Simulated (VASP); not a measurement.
# CmP (F-43m) in VASP: single point with PBE+U

Aim: the single point of CmP with PBE+U.

Everything below comes from runs of VASP 6.6.1. Logs are shortened: lines on timing, memory, paths and dates and some standing lists are left out, and cuts for length are marked.

### Step 1. The cell of the first run

Symmetry: F-43m, No. 216, cubic system. Conventional cell: a = 6.788 Å, b = 6.788 Å, c = 6.788 Å, α = 90.00°, β = 90.00°, γ = 90.00°. Cm (site symmetry -43m) has 4 P at 2.94 Å within 3.9 Å. Within 3.9 Å of P (site symmetry -43m) lie 4 Cm at 2.94 Å.

### Step 2. Single point, PBE+U, collinear spin

Contents of INCAR:

```
SYSTEM = CmP
PREC = Accurate ; ENCUT = 520
EDIFF = 1E-6 ; ISMEAR = 0
SIGMA = 0.1 ; LREAL = .FALSE.
LASPH = .TRUE. ; NELM = 150
ALGO = Normal ; ISIF = 2
LWAVE = .FALSE. ; LCHARG = .FALSE.
ISPIN = 2 ; MAGMOM = 7 0
LORBIT = 11 ; LMAXMIX = 6
LDAU = .TRUE. ; LDAUTYPE = 2
LDAUL = 3 -1 ; LDAUU = 4 0
LDAUJ = 0 0 ; LDAUPRINT = 1
GGA = PE ; NBANDS = 22
```

Contents of KPOINTS:

```
Automatic mesh
0
G
  6 6 6
  0 0 0
```

Contents of POSCAR:

```
CmP
1.0
    0.0000000000      3.3941139220      3.3941139220
    3.3941139220      0.0000000000      3.3941139220
    3.3941139220      3.3941139220      0.0000000000
Cm P
1 1
Direct
    0.0000000000      0.0000000000      0.0000000000
    0.2500000000      0.2500000000      0.2500000000
```

Potentials or basis: VASP PAW PBE potentials, release 64 (Cm, P).

The run is started by

```
cat potpaw_PBE.64/Cm/POTCAR potpaw_PBE.64/P/POTCAR > POTCAR
mpirun -np 1 vasp_std > vasp.out
```

OUTCAR:

```text
SYSTEM = CmP
   PREC = Accurate
   ENCUT = 520
   EDIFF = 1E-6
   ISMEAR = 0
   LREAL = .FALSE.
   LASPH = .TRUE.
   NELM = 150
   ISIF = 2
   ISPIN = 2
   LORBIT = 11
   GGA = PE

 ion  position               nearest neighbor table
   1  0.000  0.000  0.000-   2 2.94   2 2.94   2 2.94   2 2.94
   2  0.250  0.250  0.250-   1 2.94   1 2.94   1 2.94   1 2.94

  LATTYP: Found a face centered cubic cell.
 ALAT       =     6.7882278440

  Lattice vectors:

 A1 = (   0.0000000000,   3.3941139220,   3.3941139220)
 A2 = (   3.3941139220,   0.0000000000,   3.3941139220)
 A3 = (   3.3941139220,   3.3941139220,   0.0000000000)

Analysis of symmetry for initial positions (statically):
=====================================================================
 Subroutine PRICEL returns:
 Original cell was already a primitive cell.

 Routine SETGRP: Setting up the symmetry group for a
 face centered cubic supercell.

 Subroutine GETGRP returns: Found 24 space group operations
 (whereof 24 operations were pure point group operations)
 out of a pool of 48 trial point group operations.

The static configuration has the point symmetry T_d .

Analysis of symmetry for dynamics (positions and initial velocities):
=====================================================================
 Subroutine PRICEL returns:
 Original cell was already a primitive cell.

 Routine SETGRP: Setting up the symmetry group for a
 face centered cubic supercell.

 Subroutine GETGRP returns: Found 24 space group operations
 (whereof 24 operations were pure point group operations)
 out of a pool of 48 trial point group operations.

The dynamic configuration has the point symmetry T_d .

Analysis of structural, dynamic, and magnetic symmetry:
=====================================================================
 Subroutine PRICEL returns:
 Original cell was already a primitive cell.

 Routine SETGRP: Setting up the symmetry group for a
 face centered cubic supercell.

 Subroutine GETGRP returns: Found 24 space group operations
 (whereof 24 operations were pure point group operations)
 out of a pool of 48 trial point group operations.

The overall configuration has the point symmetry T_d .

 Subroutine INISYM returns: Found 24 space group operations
 (whereof 24 operations are pure point group operations),
 and found     1 'primitive' translations

----------------------------------------------------------------------------------------

                                     Primitive cell

  volume of cell :      78.2004

  direct lattice vectors                    reciprocal lattice vectors
     0.000000000  3.394113922  3.394113922    -0.147313853  0.147313853  0.147313853
     3.394113922  0.000000000  3.394113922     0.147313853 -0.147313853  0.147313853
     3.394113922  3.394113922  0.000000000     0.147313853  0.147313853 -0.147313853

  length of vectors
     4.800001941  4.800001941  4.800001941     0.255155078  0.255155078  0.255155078

  position of ions in fractional coordinates (direct lattice)
     0.000000000  0.000000000  0.000000000
     0.250000000  0.250000000  0.250000000

  ion indices of the primitive-cell ions
   primitive index   ion index
                 1           1
                 2           2

----------------------------------------------------------------------------------------

 KPOINTS: Automatic mesh

Automatic generation of k-mesh.
 Grid dimensions read from file:
 generate k-points for:    6    6    6
[... 61 lines left out ...]
   ISIF   =      2    stress and relaxation
   ISYM   =      2    0-nonsym 1-usesym 2-fastsym
   POTIM  = 0.5000    time-step for ionic-motion
   TEBEG  =    0.0;   TEEND  =   0.0 temperature during run
   PSTRESS=    0.0 pullay stress
   NELECT =      23.0000    total number of electrons
   NUPDOWN=      -1.0000    fix difference up-down
   EMIN   =  10.00;   EMAX   =-10.00  energy-range for DOS
   EFERMI =   0.00;   METHOD = LEGACY
   ISMEAR =     0;   SIGMA  =   0.10  broadening in eV -4-tet -1-fermi 0-gaus
   EFERMI_NEDOS =   21; number of points for ismear=-14 and -15
   IALGO  =     38    algorithm
   IMIX   =      4    mixing-type and parameters
     AMIX     =   0.40;   BMIX     =  1.00
     AMIX_MAG =   1.60;   BMIX_MAG =  1.00
  volume/ion in A,a.u.               =      39.10       263.86
  Fermi-wavevector in a.u.,A,eV,Ry     =   1.088715  2.057374 16.127002  1.185301
  Thomas-Fermi vector in A             =   2.224903
   LORBIT       =     11    0 simple, 1 ext, 2 COOP (PROOUT), +10 PAW based schemes
 LDA+U is selected, type is set to LDAUTYPE =  2
   angular momentum for each species LDAUL =     3   -1
   U (eV)           for each species LDAUU =   4.0  0.0
   J (eV)           for each species LDAUJ =   0.0  0.0
   GGA     = PE    functional components
   LHFCALC =     F    Hartree Fock is set to
   AEXX    =    0.0000 exact exchange contribution
   IVDW    =     0    specifies the selected vdW correction
   LEPSILON=     F    determine dielectric tensor
   LRPA    =     F    only Hartree local field effects (RPA)
 spin polarized calculation
 Gauss-broadening in eV      SIGMA  =   0.10
  energy-cutoff  :      520.00
  volume of cell :       78.20
 maximum number of plane-waves:      2126
   NGX = 17   NGY = 17   NGZ = 17

atom =   1  type =  1  l = 3

 onsite density matrix

spin component  1

  0.9919  0.0000  0.0000 -0.0000  0.0000 -0.0000 -0.0000
  0.0000  0.9889 -0.0000 -0.0000  0.0000  0.0000 -0.0000
  0.0000 -0.0000  0.9919  0.0000 -0.0000 -0.0000 -0.0000
 -0.0000 -0.0000  0.0000  0.9919 -0.0000 -0.0000 -0.0000
  0.0000  0.0000 -0.0000 -0.0000  0.9919  0.0000 -0.0000
 -0.0000  0.0000 -0.0000 -0.0000  0.0000  0.9918  0.0000
 -0.0000 -0.0000 -0.0000 -0.0000 -0.0000  0.0000  0.9919

spin component  2

  0.0069  0.0000 -0.0006  0.0000  0.0000  0.0000  0.0000
  0.0000  0.0086 -0.0000  0.0000 -0.0000 -0.0000 -0.0000
 -0.0006 -0.0000  0.0072  0.0000  0.0000 -0.0000  0.0000
  0.0000  0.0000  0.0000  0.0064  0.0000 -0.0000  0.0000
  0.0000 -0.0000  0.0000  0.0000  0.0072  0.0000  0.0006
  0.0000 -0.0000 -0.0000 -0.0000  0.0000  0.0077 -0.0000
  0.0000 -0.0000  0.0000  0.0000  0.0006 -0.0000  0.0069

 occupancies and eigenvectors

  o =  0.0064  v =  0.0000  0.0000  0.0000  0.0000  0.0000  0.0000  0.0000 -0.7906  0.0000 -0.6124  0.0044  0.0032  0.0000 -0.0041      0.0000  0.0000  0.0000  0.0000  0.0000  0.0000  0.0000  0.0000  0.0000  0.0000  0.0000  0.0000  0.0000  0.0000
  o =  0.0064  v =  0.0000  0.0000  0.0000  0.0000  0.0000  0.0000  0.0000 -0.0041 -0.0000 -0.0032 -0.0029 -0.6124 -0.0000  0.7906      0.0000  0.0000  0.0000  0.0000  0.0000  0.0000  0.0000  0.0000  0.0000  0.0000  0.0000  0.0000  0.0000  0.0000
  o =  0.0064  v =  0.0000  0.0000  0.0000  0.0000  0.0000  0.0000  0.0000  0.0035  0.0000  0.0027  1.0000 -0.0018  0.0000  0.0023      0.0000  0.0000  0.0000  0.0000  0.0000  0.0000  0.0000  0.0000  0.0000  0.0000  0.0000  0.0000  0.0000  0.0000
  o =  0.0077  v =  0.0000  0.0000  0.0000  0.0000  0.0000  0.0000  0.0000  0.0029  0.0000 -0.0037  0.0000 -0.0049 -1.0000 -0.0038      0.0000  0.0000  0.0000  0.0000  0.0000  0.0000  0.0000  0.0000  0.0000  0.0000  0.0000  0.0000  0.0000  0.0000
  o =  0.0077  v =  0.0000  0.0000  0.0000  0.0000  0.0000  0.0000  0.0000  0.6124  0.0000 -0.7906 -0.0000  0.0039  0.0047  0.0030      0.0000  0.0000  0.0000  0.0000  0.0000  0.0000  0.0000  0.0000  0.0000  0.0000  0.0000  0.0000  0.0000  0.0000
  o =  0.0077  v =  0.0000  0.0000  0.0000  0.0000  0.0000  0.0000  0.0000 -0.0030  0.0000  0.0039 -0.0000  0.7905 -0.0062  0.6124      0.0000  0.0000  0.0000  0.0000  0.0000  0.0000  0.0000  0.0000  0.0000  0.0000  0.0000  0.0000  0.0000  0.0000
  o =  0.0086  v =  0.0000  0.0000  0.0000  0.0000  0.0000  0.0000  0.0000 -0.0000  1.0000  0.0000 -0.0000 -0.0000  0.0000 -0.0000      0.0000  0.0000  0.0000  0.0000  0.0000  0.0000  0.0000  0.0000  0.0000  0.0000  0.0000  0.0000  0.0000  0.0000
  o =  0.9889  v = -0.0000 -1.0000 -0.0000 -0.0000  0.0000 -0.0000  0.0000  0.0000  0.0000  0.0000  0.0000  0.0000  0.0000  0.0000      0.0000  0.0000  0.0000  0.0000  0.0000  0.0000  0.0000  0.0000  0.0000  0.0000  0.0000  0.0000  0.0000  0.0000
  o =  0.9918  v =  0.0001 -0.0000 -0.0002  0.0000  0.2382  0.9535  0.1845  0.0000  0.0000  0.0000  0.0000  0.0000  0.0000  0.0000      0.0000  0.0000  0.0000  0.0000  0.0000  0.0000  0.0000  0.0000  0.0000  0.0000  0.0000  0.0000  0.0000  0.0000
  o =  0.9918  v =  0.6124  0.0000 -0.7906  0.0000  0.0006 -0.0005  0.0005  0.0000  0.0000  0.0000  0.0000  0.0000  0.0000  0.0000      0.0000  0.0000  0.0000  0.0000  0.0000  0.0000  0.0000  0.0000  0.0000  0.0000  0.0000  0.0000  0.0000  0.0000
  o =  0.9918  v =  0.0005 -0.0000 -0.0007 -0.0000 -0.7538  0.3014 -0.5839  0.0000  0.0000  0.0000  0.0000  0.0000  0.0000  0.0000      0.0000  0.0000  0.0000  0.0000  0.0000  0.0000  0.0000  0.0000  0.0000  0.0000  0.0000  0.0000  0.0000  0.0000
  o =  0.9919  v = -0.0019  0.0000 -0.0015 -0.9935 -0.0697  0.0000  0.0900  0.0000  0.0000  0.0000  0.0000  0.0000  0.0000  0.0000      0.0000  0.0000  0.0000  0.0000  0.0000  0.0000  0.0000  0.0000  0.0000  0.0000  0.0000  0.0000  0.0000  0.0000
  o =  0.9919  v = -0.7906  0.0000 -0.6124  0.0026 -0.0010  0.0000  0.0012  0.0000  0.0000  0.0000  0.0000  0.0000  0.0000  0.0000      0.0000  0.0000  0.0000  0.0000  0.0000  0.0000  0.0000  0.0000  0.0000  0.0000  0.0000  0.0000  0.0000  0.0000
  o =  0.9919  v = -0.0015  0.0000 -0.0011 -0.1138  0.6084 -0.0000 -0.7854  0.0000  0.0000  0.0000  0.0000  0.0000  0.0000  0.0000      0.0000  0.0000  0.0000  0.0000  0.0000  0.0000  0.0000  0.0000  0.0000  0.0000  0.0000  0.0000  0.0000  0.0000

 number of electron      23.0000000 magnetization       6.9993999

 Free energy of the ion-electron system (eV)
  ---------------------------------------------------
  ext. energy  EPLUGINS =         0.00000000
  ---------------------------------------------------
  free energy    TOTEN  =       -24.25738223 eV

  energy without entropy =      -24.25738223  energy(sigma->0) =      -24.25738223

 E-fermi :   3.6467     XC(G=0):  -8.1699

 val. band max:        3.0233770319   @ k =  -0.3333   0.5000   0.1667
 cond. band min:       4.4350850759   @ k =  -0.3333   0.5000   0.1667
 fundamental gap:      1.4117080440
 Fermi energy:         3.6466853941

 spin component 1

 k-point     1 :       0.0000    0.0000    0.0000
  band No.  band energies     occupation
      1     -48.8033      1.00000
      2     -18.4767      1.00000
      3     -18.4767      1.00000
      4     -18.4767      1.00000
      5      -5.4740      1.00000
      6      -1.4969      1.00000
[... 389 lines left out ...]
     21      10.0358      0.00000
     22      10.8063      0.00000
 Fermi energy:         3.6466853941

 spin component 2

 k-point     1 :       0.0000    0.0000    0.0000
  band No.  band energies     occupation
      1     -44.9778      1.00000
      2     -15.6915      1.00000
      3     -15.6915      1.00000
      4     -15.6915      1.00000
      5      -5.4548      1.00000
      6       2.2821      1.00000
[... 389 lines left out ...]
     21      10.7738      0.00000
     22      11.6251      0.00000

------------------------ aborting loop because EDIFF is reached ----------------------------------------

  FORCE on cell =-STRESS in cart. coord.  units (eV):
  Direction    XX          YY          ZZ          XY          YZ          ZX
  --------------------------------------------------------------------------------------
  -------------------------------------------------------------------------------------
  Total       -2.9432249     -2.9432249     -2.9432249     -0.0000000      0.0000000     -0.0000000
  in kB      -60.3010378    -60.3010378    -60.3010378     -0.0000000      0.0000000     -0.0000000
  external PRESSURE =     -60.3010378 kB  Pullay stress =       0.0000000 kB

 VOLUME and BASIS-vectors are now :
 -----------------------------------------------------------------------------
  energy-cutoff  :      520.00
  volume of cell :       78.20
      direct lattice vectors                 reciprocal lattice vectors
     0.000000000  3.394113922  3.394113922    -0.147313853  0.147313853  0.147313853
     3.394113922  0.000000000  3.394113922     0.147313853 -0.147313853  0.147313853
     3.394113922  3.394113922  0.000000000     0.147313853  0.147313853 -0.147313853

 POSITION                                       TOTAL-FORCE (eV/Angst)
 -----------------------------------------------------------------------------------
      0.00000      0.00000      0.00000        -0.000000     -0.000000     -0.000000
      1.69706      1.69706      1.69706         0.000000      0.000000      0.000000
 -----------------------------------------------------------------------------------
    total drift:                                0.000000      0.000000      0.000000

  FREE ENERGIE OF THE ION-ELECTRON SYSTEM (eV)
  ---------------------------------------------------
  free  energy   TOTEN  =       -24.2573822296 eV

  energy  without entropy=      -24.2573822296  energy(sigma->0) =      -24.25738223

 total charge

# of ion       s       p       d       f       tot
--------------------------------------------------
    1        2.180   6.209   0.590   6.977  15.956
    2        1.026   1.483   0.000   0.000   2.509
--------------------------------------------------
tot          3.206   7.692   0.590   6.977  18.465

 magnetization (x)

# of ion       s       p       d       f       tot
--------------------------------------------------
    1        0.033  -0.126   0.116   6.877   6.900
    2       -0.010  -0.075   0.000   0.000  -0.085
--------------------------------------------------
tot          0.023  -0.201   0.116   6.877   6.815
```

Run time: 3.7 min. Hardware: 1 thread of AMD EPYC 7R43 (Zen 3), shared host; peak memory 0.26 GiB.

Results:

```yaml
Free_energy: -24.2574 eV
Pressure: -6.0 GPa
Band_gap_on_the_k_mesh: 1.41 eV
Net_moment: 7.00 μB per cell
Site_moments: Cm +6.90; P -0.09 μB
Valence_electrons_inside_the_program's_atomic_spheres: Cm 15.96; P 2.51
```

Levels at points of the mesh, in eV from the valence-band top:
Spin up:
```
           k point  band 12  band 13  band 14  band 15  band 16  band 17  band 18  band 19
(0.00, 0.00, 0.00)    -4.41    -0.90    -0.90    -0.90     1.66     2.86     2.86     6.24
(0.50, 0.00, 0.00)    -4.44    -1.71    -0.59    -0.59     2.79     3.26     3.26     4.15
(0.50, 0.50, 0.00)    -4.42    -2.09    -0.01    -0.01     1.46     2.44     3.90     4.04
```
Spin down:
```tsv
k point	band 4	band 5	band 6	band 7	band 8	band 9	band 10	band 11	band 12	band 13
(0.00, 0.00, 0.00)	-18.71	-8.48	-0.74	-0.74	-0.74	1.59	3.32	3.32	3.32	3.45
(0.50, 0.00, 0.00)	-18.73	-7.93	-1.53	-0.47	-0.47	2.95	3.02	3.18	3.18	3.42
(0.50, 0.50, 0.00)	-18.75	-7.73	-1.95	-0.03	-0.03	2.07	2.93	3.22	3.31	3.31
```

Eigenvalues of the final occupation matrices:
| site | spin | trace | eigenvalues |
| --- | --- | --- | --- |
| site 1 f | 1 | 6.94 | 0.99 0.99 0.99 0.99 0.99 0.99 0.99 |
| site 1 f | 2 | 0.05 | 0.01 0.01 0.01 0.01 0.01 0.01 0.01 |

Caveat: the magnetic or orbital state may not be the lowest; the cell stands under tension; spin-orbit coupling is left out, which moves the levels of the heavy elements; the U is typed as a test and isn't derived for this compound.
